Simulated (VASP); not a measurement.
Hg:

```
CELL_PARAMETERS angstrom
3.22084 0.00000 0.00000
-1.61042 2.78933 0.00000
0.00000 0.00000 11.06011
ATOMIC_POSITIONS crystal
Hg 0.00000 0.00000 0.00000
Hg 0.33333 0.66667 0.25000
Hg 0.00000 0.00000 0.50000
Hg 0.66667 0.33333 0.75000
```

Base run:

| Property | Result |
| --- | --- |
| Program | VASP 6.6.1 |
| Functional | r2SCAN |
| Potentials or basis | VASP PAW PBE potentials, release 64 (Hg) |
| Cutoff | 520 eV |
| k mesh | 12 × 12 × 2 |
| Occupations | fermi-dirac, width 0.02 eV |
| Spin | no spin polarisation |

Its results: band gap on the k mesh zero (bands 24 and 25 overlap by 1.45 eV); pressure 2.1 GPa.

Task: The run is repeated on the same cell with these changes: functional from r2SCAN to PBE. What comes out?

Result: Band gap on the k mesh zero (bands 24 and 25 overlap by 1.62 eV); pressure 3.3 GPa.

Caveats: spin-orbit coupling is left out, which moves the levels of the heavy elements; the PAW data sets were made with another functional, which shifts forces and pressure a little (at least some runs); the cell stands under pressure (at least some runs).

Wall time of the runs with 4 atoms in the input: PBE single point, 59 s; r2SCAN single point, 4.3 min. They ran on one MPI rank of Intel Xeon Platinum 8259CL (Skylake/Cascade Lake). Launch command: `mpirun -np 1 vasp_std > vasp.out`. The times give a sense of scale, and aren't a controlled comparison. The hosts were shared, so the times are rough.
